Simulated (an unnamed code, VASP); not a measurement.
## Two plane-wave programs on KBr

```xyz
4
Lattice="4.7334 0.0000 0.0000 -2.3667 4.0993 0.0000 0.0000 0.0000 8.2667" Properties=species:S:1:pos:R:3 pbc="T T T"
K     0.0000    0.0000    0.0000
K     0.0000    0.0000    4.1333
Br    0.0000    2.7329    2.0667
Br    2.3667    1.3664    6.2000
```

Alike in both runs: task single point; functional PBE; k mesh 6 × 6 × 4; no spin polarisation.

|  | VASP | unnamed code |
| --- | --- | --- |
| version | VASP 6.6.1 | unnamed code |
| potentials or method | VASP PAW PBE potentials, release 64 (K_sv, Br) | plane waves, PAW |
| plane-wave cutoff (eV) | 520 | 420 |
| occupations | gaussian, width 0.01 eV | fixed |
| valence electrons in the cell | 32 | 32 |

```tsv
	VASP	unnamed code	unnamed code less VASP
gap on the k mesh at the Fermi level (eV)	4.10	4.10	+0.001
pressure (GPa)	-0.7	-0.7	-0.02
```

How long it took:

|  | VASP | unnamed code |
| --- | --- | --- |
| wall time | not given | 2.1 s |
| run on | 1 core | 2 threads |
| processor | Intel Xeon 6975P-C (Granite Rapids) | Arm Neoverse V1 |
| launch command | `mpirun -np 1 vasp_std > vasp.out` | `dft run input.yaml --threads 2 --pin off --max-ram 2764MiB --backend cpu --events-out ev --progress --plain --runs-dir out` |

Each run was timed once on a shared host, so it is rough. A run may also have computed things that aren't shown. The unnamed code was a development build.
